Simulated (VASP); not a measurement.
Crystal: Be.

```
CELL_PARAMETERS angstrom
2.25541 0.00000 0.00000
-1.12771 1.95324 0.00000
0.00000 0.00000 7.36617
ATOMIC_POSITIONS crystal
Be 0.00000 0.00000 0.00000
Be 0.00000 0.00000 0.50000
Be 0.33333 0.66667 0.25000
Be 0.66667 0.33333 0.75000
```

| Item | Value |
| --- | --- |
| Program | VASP 6.6.1 |
| Task | relaxation of cell and atoms |
| Functional | revPBE |
| Potentials or basis | VASP PAW PBE potentials, release 64 (Be) |
| Cutoff | 600 eV |
| k mesh | 16 × 16 × 5 |
| Occupations | fermi-dirac, width 0.1 eV |
| Spin | no spin polarisation |

At the start: pressure -0.6 GPa; volume 8.11 Å³/atom.

Question: Where does the relaxation end?

Answer: Over 3 steps the energy falls by 4.3 meV/atom and the volume is 8.07 Å³/atom (-0.5 %); space group P6_3/mmc (No. 194, to 0.1 Å) before and after.

The path:
| step | energy change (eV) | largest force (eV/Å) | pressure (GPa) | volume (Å³) |
| --- | --- | --- | --- | --- |
| 1 | 0.0000 | 0.0000 | -0.62 | 32.45 |
| 2 | -0.0172 | 0.0000 | 0.04 | 32.30 |
| 3 | -0.0174 | 0.0000 | 0.13 | 32.28 |

Final structure:
```yaml
crystal:
  lattice:
    - [2.27111, 0.00000, 0.00000]
    - [-1.13556, 1.96684, 0.00000]
    - [0.00000, 0.00000, 7.22649]
  atoms:
    - { symbol: Be, position: [0.00000, 0.00000, 0.00000] }
    - { symbol: Be, position: [0.00000, 0.00000, 0.50000] }
    - { symbol: Be, position: [0.33333, 0.66667, 0.25000] }
    - { symbol: Be, position: [0.66667, 0.33333, 0.75000] }
```

Caveat: the PAW data sets were made with another functional, which shifts forces and pressure a little.

The revPBE cell relaxation behind this (4 atoms in its input) took 38 s (wall time) on one MPI rank of Intel Xeon (Emerald Rapids). Command: `mpirun -np 1 vasp_std > vasp.out`. The host was shared, so the time is rough.
